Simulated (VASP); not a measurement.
Wanted: the native input for a VASP 6.6.1 run.

| Item | Value |
| --- | --- |
| Task | single point |
| Functional | PBE |
| Potentials or basis | VASP PAW PBE potentials, release 64 (S) |
| Cutoff | 520 eV |
| k mesh | 6 × 6 × 6 |
| Occupations | gaussian, width 0.05 eV |
| Spin | no spin polarisation |
| Dipole correction | no |
| Further INCAR settings | LREAL = Auto; ALGO = Normal; EDIFF = 1e-06; NBANDS = 118 |

The structure of S lies in POSCAR:

```
S
1.0
    0.0000000000      7.0659109124     13.1274079898
    5.8345131712      0.0000000000     13.1274079898
    5.8345131712      7.0659109124      0.0000000000
S
32
Direct
    0.0784058491      0.2567859861      0.2781736997
    0.3866344651      0.2781736997      0.2567859861
    0.2781736997      0.3866344651      0.0784058491
    0.2567859861      0.0784058491      0.3866344651
    0.1715941509      0.9932140139      0.9718263003
    0.8633655349      0.9718263003      0.9932140139
    0.9718263003      0.8633655349      0.1715941509
    0.9932140139      0.1715941509      0.8633655349
    0.3283945233      0.4350030313      0.3690515885
    0.8675508570      0.3690515885      0.4350030313
    0.3690515885      0.8675508570      0.3283945233
    0.4350030313      0.3283945233      0.8675508570
    0.9216054767      0.8149969687      0.8809484115
    0.3824491430      0.8809484115      0.8149969687
    0.8809484115      0.3824491430      0.9216054767
    0.8149969687      0.9216054767      0.3824491430
    0.5066917924      0.3956649803      0.2787027525
    0.8189404749      0.2787027525      0.3956649803
    0.2787027525      0.8189404749      0.5066917924
    0.3956649803      0.5066917924      0.8189404749
    0.7433082076      0.8543350197      0.9712972475
    0.4310595251      0.9712972475      0.8543350197
    0.9712972475      0.4310595251      0.7433082076
    0.8543350197      0.7433082076      0.4310595251
    0.4479407887      0.5534075078      0.1097313147
    0.8889203887      0.1097313147      0.5534075078
    0.1097313147      0.8889203887      0.4479407887
    0.5534075078      0.4479407887      0.8889203887
    0.8020592113      0.6965924922      0.1402686853
    0.3610796113      0.1402686853      0.6965924922
    0.1402686853      0.3610796113      0.8020592113
    0.6965924922      0.8020592113      0.3610796113
```

The input as run:

INCAR

```
ALGO = Normal
EDIFF = 1E-6
ENCUT = 520
GGA = PE
ISIF = 2
ISMEAR = 0
LASPH = T
LCHARG = T
LELF = T
LREAL = Auto
LUSENCCL = F
LVHAR = T
LWAVE = F
NBANDS = 118
NELM = 100
PREC = Accurate
SIGMA = 0.05
```

KPOINTS

```
k-points
0
Gamma
  6 6 6
```

Potentials or basis: VASP PAW PBE potentials, release 64 (S).

Run with:

```bash
$ cat potpaw_PBE.64/S/POTCAR > POTCAR
$ mpirun -np 1 vasp_std > vasp.out
```

It gave:

```
Pressure               : -0.3 GPa
Largest force          : 0.120 eV/Å
Band gap on the k mesh : 2.55 eV (least direct gap 2.58 eV)
```

Caveat: this functional lacks dispersion, which holds the molecules together, so the pressure and a relaxed volume are unreliable.

Run time: 17 min on 1 × NVIDIA H100 80GB with 1 thread of AMD EPYC 7R13 Processor (Zen 3), on a shared host, peak memory 4.3 GiB.
